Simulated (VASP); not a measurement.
# Ir3Rh (Pm-3m) in VASP: a series of runs

The runs below take Ir3Rh through single point, with LDA.

Program: VASP 6.6.1. These are calculated values, not measurements. Logs are shortened: lines on timing, memory, paths and dates and some standing lists are left out, and cuts for length are marked.

## Step 1: The cell of the first run

The structure is cubic, space group Pm-3m (No. 221). The conventional cell has a = 3.796 Å, b = 3.796 Å, c = 3.796 Å, α = 90.00°, β = 90.00°, γ = 90.00°. Within 3.5 Å of Rh (site symmetry m-3m) lie 12 Ir at 2.68 Å. Within 3.5 Å of Ir (site symmetry 4/mmm) lie 4 Rh at 2.68 Å and 8 Ir at 2.68 Å.

## Step 2: Single point, LDA

Contents of INCAR:

```
SYSTEM = Ir3Rh
  ALGO = Normal
  EDIFF = 1E-6
  ENCUT = 500
  GGA = CA
  GGA_COMPAT = .FALSE.
  ISIF = 2
  ISMEAR = -1
  LASPH = .TRUE.
  LCHARG = .FALSE.
  LREAL = .FALSE.
  LWAVE = .FALSE.
  NBANDS = 29
  NELM = 120
  PREC = Accurate
  SIGMA = 0.1
```

Contents of KPOINTS:

```
k-points
0
G
  5 5 5
  0 0 0
```

Contents of POSCAR:

```
Ir3Rh
1.0
    3.7957918258      0.0000000000      0.0000000000
    0.0000000000      3.7957918258      0.0000000000
    0.0000000000      0.0000000000      3.7957918258
Rh Ir
1 3
Direct
    0.0000000000      0.0000000000      0.0000000000
    0.0000000000      0.5000000000      0.5000000000
    0.5000000000      0.0000000000      0.5000000000
    0.5000000000      0.5000000000      0.0000000000
```

Potentials or basis: VASP PAW LDA potentials, release 64 (Rh_pv, Ir).

Started as:

```sh
$ cat potpaw_LDA.64/Rh_pv/POTCAR potpaw_LDA.64/Ir/POTCAR > POTCAR
$ mpirun -np 1 vasp_std > vasp.out
```

OUTCAR:

```text
SYSTEM = Ir3Rh
   EDIFF = 1E-6
   ENCUT = 500
   GGA = CA
   ISIF = 2
   ISMEAR = -1
   LASPH = .TRUE.
   LREAL = .FALSE.
   NELM = 120
   PREC = Accurate

 ion  position               nearest neighbor table
   1  0.000  0.000  0.000-   2 2.68   3 2.68   4 2.68   2 2.68   3 2.68   2 2.68   4 2.68   2 2.68
                             3 2.68   4 2.68   3 2.68   4 2.68
   2  0.000  0.500  0.500-   1 2.68   3 2.68   4 2.68   1 2.68   4 2.68   1 2.68   3 2.68   1 2.68
                             3 2.68   4 2.68   4 2.68   3 2.68
   3  0.500  0.000  0.500-   1 2.68   2 2.68   4 2.68   1 2.68   4 2.68   2 2.68   4 2.68   4 2.68
                             1 2.68   2 2.68   1 2.68   2 2.68
   4  0.500  0.500  0.000-   1 2.68   2 2.68   3 2.68   2 2.68   3 2.68   1 2.68   3 2.68   3 2.68
                             1 2.68   2 2.68   2 2.68   1 2.68

  LATTYP: Found a simple cubic cell.
 ALAT       =     3.7957918258

  Lattice vectors:

 A1 = (   3.7957918258,   0.0000000000,   0.0000000000)
 A2 = (   0.0000000000,   3.7957918258,   0.0000000000)
 A3 = (   0.0000000000,   0.0000000000,   3.7957918258)

Analysis of symmetry for initial positions (statically):
=====================================================================
 Subroutine PRICEL returns:
 Original cell was already a primitive cell.

 Routine SETGRP: Setting up the symmetry group for a
 simple cubic supercell.

 Subroutine GETGRP returns: Found 48 space group operations
 (whereof 48 operations were pure point group operations)
 out of a pool of 48 trial point group operations.

The static configuration has the point symmetry O_h .

Analysis of symmetry for dynamics (positions and initial velocities):
=====================================================================
 Subroutine PRICEL returns:
 Original cell was already a primitive cell.

 Routine SETGRP: Setting up the symmetry group for a
 simple cubic supercell.

 Subroutine GETGRP returns: Found 48 space group operations
 (whereof 48 operations were pure point group operations)
 out of a pool of 48 trial point group operations.

The dynamic configuration has the point symmetry O_h .

 Subroutine INISYM returns: Found 48 space group operations
 (whereof 48 operations are pure point group operations),
 and found     1 'primitive' translations

----------------------------------------------------------------------------------------

                                     Primitive cell

  volume of cell :      54.6899

  direct lattice vectors                    reciprocal lattice vectors
     3.795791826  0.000000000  0.000000000     0.263449643  0.000000000  0.000000000
     0.000000000  3.795791826  0.000000000     0.000000000  0.263449643  0.000000000
     0.000000000  0.000000000  3.795791826     0.000000000  0.000000000  0.263449643

  length of vectors
     3.795791826  3.795791826  3.795791826     0.263449643  0.263449643  0.263449643

  position of ions in fractional coordinates (direct lattice)
     0.000000000  0.000000000  0.000000000
     0.000000000  0.500000000  0.500000000
     0.500000000  0.000000000  0.500000000
     0.500000000  0.500000000  0.000000000

  ion indices of the primitive-cell ions
   primitive index   ion index
                 1           1
                 2           2
                 3           3
                 4           4

----------------------------------------------------------------------------------------

 KPOINTS: k-points

Automatic generation of k-mesh.
 Grid dimensions read from file:
 generate k-points for:    5    5    5

 Generating k-lattice:

  Cartesian coordinates                     Fractional coordinates (reciprocal lattice)
     0.052689929  0.000000000  0.000000000     0.200000000  0.000000000  0.000000000
     0.000000000  0.052689929  0.000000000     0.000000000  0.200000000  0.000000000
     0.000000000  0.000000000  0.052689929     0.000000000  0.000000000  0.200000000

  Length of vectors
     0.052689929  0.052689929  0.052689929

  Shift w.r.t. Gamma in fractional coordinates (k-lattice)
     0.000000000  0.000000000  0.000000000

 Subroutine IBZKPT returns following result:
 ===========================================

 Found     10 irreducible k-points:

 Following reciprocal coordinates:
            Coordinates               Weight
  0.000000  0.000000  0.000000      1.000000
  0.200000  0.000000  0.000000      6.000000
  0.400000  0.000000  0.000000      6.000000
  0.200000  0.200000  0.000000     12.000000
  0.400000  0.200000  0.000000     24.000000
  0.400000  0.400000  0.000000     12.000000
  0.200000  0.200000  0.200000      8.000000
  0.400000  0.200000  0.200000     24.000000
  0.400000  0.400000  0.200000     24.000000
  0.400000  0.400000  0.400000      8.000000
   k-points           NKPTS =     10   k-points in BZ     NKDIM =     10   number of bands    NBANDS=     29
   number of dos      NEDOS =    301   number of ions     NIONS =      4
   total plane-waves  NPLWV =  21952
   dimension x,y,z NGX =    28 NGY =   28 NGZ =   28
   dimension x,y,z NGXF=    56 NGYF=   56 NGZF=   56
   ions per type =               1   3
   NGX,Y,Z   is equivalent  to a cutoff of  12.26, 12.26, 12.26 a.u.
   NGXF,Y,Z  is equivalent  to a cutoff of  24.53, 24.53, 24.53 a.u.
 SYSTEM =  Ir3Rh
   PREC   = accura    normal or accurate (medium, high low for compatibility)
   ISTART =      0    job   : 0-new  1-cont  2-samecut
   ICHARG =      2    charge: 1-file 2-atom 10-const
   ISPIN  =      1    spin polarized calculation?
   LNONCOLLINEAR =      F non collinear calculations
   LSORBIT =      F    spin-orbit coupling
   LASPH  =      T    aspherical Exc in radial PAW
   ENCUT  =  500.0 eV  36.75 Ry    6.06 a.u.   6.92  6.92  6.92*2*pi/ulx,y,z
   NELM   =    120;   NELMIN=  2; NELMDL= -5     # of ELM steps
   EDIFF  = 0.1E-05   stopping-criterion for ELM
   LREAL  =      F    real-space projection
   EDIFFG = 0.1E-04   stopping-criterion for IOM
   NSW    =      0    number of steps for IOM
   IBRION =     -1    ionic relax: 0-MD 1-quasi-New 2-CG
   NFREE  =      0    steps in history (QN), initial steepest desc. (CG)
   ISIF   =      2    stress and relaxation
   ISYM   =      2    0-nonsym 1-usesym 2-fastsym
   POTIM  = 0.5000    time-step for ionic-motion
   TEBEG  =    0.0;   TEEND  =   0.0 temperature during run
   PSTRESS=    0.0 pullay stress
   NELECT =      42.0000    total number of electrons
   NUPDOWN=      -1.0000    fix difference up-down
   EMIN   =  10.00;   EMAX   =-10.00  energy-range for DOS
   EFERMI =   0.00;   METHOD = LEGACY
   ISMEAR =    -1;   SIGMA  =   0.10  broadening in eV -4-tet -1-fermi 0-gaus
   EFERMI_NEDOS =   21; number of points for ismear=-14 and -15
   IALGO  =     38    algorithm
   IMIX   =      4    mixing-type and parameters
     AMIX     =   0.40;   BMIX     =  1.00
     AMIX_MAG =   1.60;   BMIX_MAG =  1.00
  volume/ion in A,a.u.               =      13.67        92.27
  Fermi-wavevector in a.u.,A,eV,Ry     =   1.499186  2.833051 30.579895  2.247559
  Thomas-Fermi vector in A             =   2.610848
   LORBIT       =      0    0 simple, 1 ext, 2 COOP (PROOUT), +10 PAW based schemes
   GGA     = CA    functional components
   LHFCALC =     F    Hartree Fock is set to
   AEXX    =    0.0000 exact exchange contribution
   IVDW    =     0    specifies the selected vdW correction
   LEPSILON=     F    determine dielectric tensor
   LRPA    =     F    only Hartree local field effects (RPA)
 non-spin polarized calculation
  energy-cutoff  :      500.00
  volume of cell :       54.69
 maximum number of plane-waves:      1398
 NGX is ok and might be reduce to    28

 number of electron      42.0000007 magnetization

 Free energy of the ion-electron system (eV)
  ---------------------------------------------------
  ext. energy  EPLUGINS =         0.00000000
  ---------------------------------------------------
  free energy    TOTEN  =       -39.82438009 eV

  energy without entropy =      -39.67890022  energy(sigma->0) =      -39.75164016

 E-fermi :  11.1903     XC(G=0): -14.3532

 val. band max:       11.1316787997   @ k =   0.2000   0.2000   0.0000
 cond. band min:      11.2150844108   @ k =   0.4000   0.4000   0.2000
 fundamental gap:      0.0834056111
 Fermi energy:        11.1903407923

 k-point     1 :       0.0000    0.0000    0.0000
  band No.  band energies     occupation
      1     -35.7829      2.00000
      2     -35.7829      2.00000
      3     -35.7829      2.00000
      4       0.4208      2.00000
      5       3.2303      2.00000
      6       3.3816      2.00000
[... 21 lines left out ...]
     28      21.9328      0.00000
     29      21.9328      0.00000

 k-point     2 :       0.2000    0.0000    0.0000
  band No.  band energies     occupation
      1     -35.7877      2.00000
      2     -35.7840      2.00000
      3     -35.7840      2.00000
      4       1.0068      2.00000
      5       3.5844      2.00000
      6       3.7141      2.00000
[... 21 lines left out ...]
     28      20.8324      0.00000
     29      21.4968      0.00000

 k-point     3 :       0.4000    0.0000    0.0000
  band No.  band energies     occupation
      1     -35.7955      2.00000
      2     -35.7858      2.00000
      3     -35.7858      2.00000
      4       2.4787      2.00000
      5       3.9121      2.00000
      6       4.5869      2.00000
[... 21 lines left out ...]
     28      20.0245      0.00000
     29      20.7876      0.00000

 k-point     4 :       0.2000    0.2000    0.0000
  band No.  band energies     occupation
      1     -35.7896      2.00000
      2     -35.7862      2.00000
      3     -35.7851      2.00000
      4       1.5436      2.00000
      5       3.9666      2.00000
      6       4.0687      2.00000
[... 149 lines left out ...]
     28      18.4611      0.00000
     29      19.1888      0.00000

 k-point     9 :       0.4000    0.4000    0.2000
  band No.  band energies     occupation
      1     -35.7921      2.00000
      2     -35.7901      2.00000
      3     -35.7879      2.00000
      4       3.4889      2.00000
      5       4.1351      2.00000
      6       4.3231      2.00000
[... 21 lines left out ...]
     28      19.1531      0.00000
     29      20.6235      0.00000

 k-point    10 :       0.4000    0.4000    0.4000
  band No.  band energies     occupation
      1     -35.7899      2.00000
      2     -35.7880      2.00000
      3     -35.7880      2.00000
      4       3.1518      2.00000
      5       3.4715      2.00000
      6       3.4715      2.00000
[... 21 lines left out ...]
     28      18.6304      0.00000
     29      18.6304      0.00000

------------------------ aborting loop because EDIFF is reached ----------------------------------------

  FORCE on cell =-STRESS in cart. coord.  units (eV):
  Direction    XX          YY          ZZ          XY          YZ          ZX
  --------------------------------------------------------------------------------------
  -------------------------------------------------------------------------------------
  Total        0.8777555      0.8777555      0.8777555      0.0000000      0.0000000     -0.0000000
  in kB       25.7144340     25.7144340     25.7144340      0.0000000      0.0000000     -0.0000000
  external PRESSURE =      25.7144340 kB  Pullay stress =       0.0000000 kB

 VOLUME and BASIS-vectors are now :
 -----------------------------------------------------------------------------
  energy-cutoff  :      500.00
  volume of cell :       54.69
      direct lattice vectors                 reciprocal lattice vectors
     3.795791826  0.000000000  0.000000000     0.263449643  0.000000000  0.000000000
     0.000000000  3.795791826  0.000000000     0.000000000  0.263449643  0.000000000
     0.000000000  0.000000000  3.795791826     0.000000000  0.000000000  0.263449643

 POSITION                                       TOTAL-FORCE (eV/Angst)
 -----------------------------------------------------------------------------------
      0.00000      0.00000      0.00000         0.000000      0.000000      0.000000
      0.00000      1.89790      1.89790         0.000000      0.000000      0.000000
      1.89790      0.00000      1.89790         0.000000      0.000000      0.000000
      1.89790      1.89790      0.00000         0.000000      0.000000      0.000000
 -----------------------------------------------------------------------------------
    total drift:                               -0.000000      0.000000      0.000000

  FREE ENERGIE OF THE ION-ELECTRON SYSTEM (eV)
  ---------------------------------------------------
  free  energy   TOTEN  =       -39.8243800935 eV

  energy  without entropy=      -39.6789002207  energy(sigma->0) =      -39.75164016
```

Run time: 10 s. Hardware: 1 thread of Intel Xeon 8481C, shared host; peak memory 0.15 GiB.

Results:

* Free energy: -39.8244 eV
* Pressure: 2.6 GPa
* Band gap on the k mesh: zero (bands 21 and 22 overlap by 2.02 eV)

Levels at points of the mesh, in eV from the Fermi level:
| k point | band 17 | band 18 | band 19 | band 20 | band 21 | band 22 | band 23 | band 24 |
| --- | --- | --- | --- | --- | --- | --- | --- | --- |
| (0.00, 0.00, 0.00) | 0.67 | 1.04 | 1.04 | 1.04 | 1.07 | 1.67 | 1.67 | 1.67 |

Caveat: spin-orbit coupling is left out, which moves the levels of the heavy elements.

## Step 3: Single point, LDA

This run uses another cell than the first one, of 24.73 Å³/atom.

Contents of INCAR:

```
SYSTEM = Ir3Rh
PREC = Accurate
ENCUT = 500
EDIFF = 1E-6
ISMEAR = -1
SIGMA = 0.1
LREAL = .FALSE.
LASPH = .TRUE.
NELM = 120
ALGO = Normal
ISIF = 2
LWAVE = .FALSE.
LCHARG = .TRUE.
GGA = CA
LELF = .TRUE.
LVHAR = .TRUE.
NBANDS = 29
GGA_COMPAT = .FALSE.
```

Contents of KPOINTS:

```
regular mesh
0
G
  4 4 4
  0 0 0
```

Contents of POSCAR:

```
Ir3Rh
1.0
    4.6250010570      0.0000000000      0.0000000000
    0.0000000000      4.6250010570      0.0000000000
    0.0000000000      0.0000000000      4.6250010570
Rh Ir
1 3
Direct
    0.0000000000      0.0000000000      0.0000000000
    0.5000000000      0.0000000000      0.0000000000
    0.0000000000      0.0000000000      0.5000000000
    0.0000000000      0.5000000000      0.0000000000
```

Potentials or basis: VASP PAW LDA potentials, release 64 (Rh_pv, Ir).

Started as:

```sh
$ cat potpaw_LDA.64/Rh_pv/POTCAR potpaw_LDA.64/Ir/POTCAR > POTCAR
$ mpirun -np 1 vasp_std > vasp.out
```

It took 17 s on 1 thread of Intel Xeon 8481C, shared host; peak memory 0.18 GiB.

The run converged. Its results:

```
Free energy            : -27.6913 eV
Pressure               : 0.9 GPa
Band gap on the k mesh : zero (bands 21 and 22 overlap by 0.86 eV)
```

Levels at points of the mesh, in eV from the Fermi level:
| k point | band 17 | band 18 | band 19 | band 20 | band 21 | band 22 | band 23 | band 24 | band 25 | band 26 |
| --- | --- | --- | --- | --- | --- | --- | --- | --- | --- | --- |
| (0.00, 0.00, 0.00) | -0.21 | -0.21 | 0.40 | 0.67 | 0.67 | 0.67 | 1.66 | 1.66 | 2.07 | 2.07 |
| (0.50, 0.00, 0.00) | -0.75 | -0.75 | -0.58 | -0.56 | -0.21 | 0.33 | 0.33 | 0.67 | 1.48 | 4.46 |
| (0.50, 0.50, 0.00) | -1.52 | -1.51 | -0.93 | -0.74 | -0.18 | -0.10 | 0.33 | 0.33 | 0.78 | 0.78 |
| (0.50, 0.50, 0.50) | -1.92 | -1.92 | -1.49 | -0.21 | -0.21 | -0.01 | -0.01 | -0.01 | 1.91 | 1.91 |

Caveat: spin-orbit coupling is left out, which moves the levels of the heavy elements.

## Step 4: Single point, LDA

Contents of INCAR:

```
PREC = Accurate
ENCUT = 500
EDIFF = 1E-6
ISMEAR = -1
SIGMA = 0.1
LREAL = False
LASPH = True
NELM = 120
ALGO = Normal
ISIF = 2
LWAVE = False
LCHARG = True
GGA = CA
LELF = True
LVHAR = True
NBANDS = 29
GGA_COMPAT = False
```

Contents of KPOINTS:

```
regular mesh
0
Gamma
  5 5 5
```

Contents of POSCAR:

```
Ir3Rh
1.0
    3.7957918258      0.0000000000      0.0000000000
    0.0000000000      3.7957918258      0.0000000000
    0.0000000000      0.0000000000      3.7957918258
Rh Ir
1 3
Direct
    0.0000000000      0.0000000000      0.0000000000
    0.0000000000      0.5000000000      0.5000000000
    0.5000000000      0.0000000000      0.5000000000
    0.5000000000      0.5000000000      0.0000000000
```

Started as:

```sh
$ cat potpaw_LDA.64/Rh_pv/POTCAR potpaw_LDA.64/Ir/POTCAR > POTCAR
$ mpirun -np 1 vasp_std > vasp.out
```

Wall time 15 s (1 thread of Intel Xeon 8481C, shared host); peak memory 0.15 GiB.

Results (log left out):

- Free energy: -39.8244 eV
- Pressure: 2.6 GPa
- Band gap on the k mesh: zero (bands 21 and 22 overlap by 2.02 eV)

Levels at points of the mesh, in eV from the Fermi level:
```tsv
k point	band 17	band 18	band 19	band 20	band 21	band 22	band 23	band 24
(0.00, 0.00, 0.00)	0.67	1.04	1.04	1.04	1.07	1.67	1.67	1.67
```

Caveat: spin-orbit coupling is left out, which moves the levels of the heavy elements.

The gap in the log of VASP goes by the Fermi energy; the results here count the filled bands.